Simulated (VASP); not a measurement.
Runs of VASP 6.6.1 on Tm3F. The structure is that of space group Fm-3m (No. 225), or close to it. The cells are those of the table. The cell was generated, and may not be a known phase.

```csv
task,cell,k mesh,gap on the mesh (eV),pressure (GPa),relaxed volume (Å³/atom)
single point,"a = 5.302 Å, angles 60.0°, 4 atoms",12 × 12 × 12,none,0.4,-
single point,"a = 4.934 Å, angles 60.0°, 4 atoms",4 × 4 × 4,none,(b),-
single point,"a = 5.287 Å, angles 60.0°, 4 atoms",4 × 4 × 4,none,(a),-
relaxation of cell and atoms,"relaxed from a = 4.934 Å, angles 60.0°, 4 atoms",4 × 4 × 4,none,0.0,26.52
relaxation of cell and atoms,"relaxed from a = 5.287 Å, angles 60.0°, 4 atoms",12 × 12 × 12,none,0.0,26.64
```

Alike in all rows: level PBE; potentials or basis VASP PAW PBE potentials, release 64 (Tm_3, F), 4f in core; no spin polarisation; cutoff (eV) 600; smearing gaussian 0.1 eV.

Question: Fill in the values left out.

Answer: (a) 0.5; (b) 11.4.

Caveats: some runs use coarse meshes; spin-orbit coupling is left out, which moves the levels of the heavy elements; the 4f electrons are frozen in the core, so they carry no moment and show no levels; the run has no spin polarisation; the volume moved by over 15 % at a fixed basis, so the end points are rough (at least some runs).

A k mesh can miss the band edges, and the runs leave out spin-orbit coupling on Tm.

A gap of «none» marks levels without a gap at the run's occupations.

Wall time of the runs with 4 atoms in the input: PBE single point (3 runs), 21 s to 3.1 min each; PBE cell relaxation (2 runs), 52 s to 5.7 min each. They ran on one MPI rank of Intel Xeon 6975P-C (Granite Rapids). Launch command: `mpirun -np 1 vasp_std > vasp.out`. The times give a sense of scale, and aren't a controlled comparison. The hosts were shared with other jobs, which can slow a run.
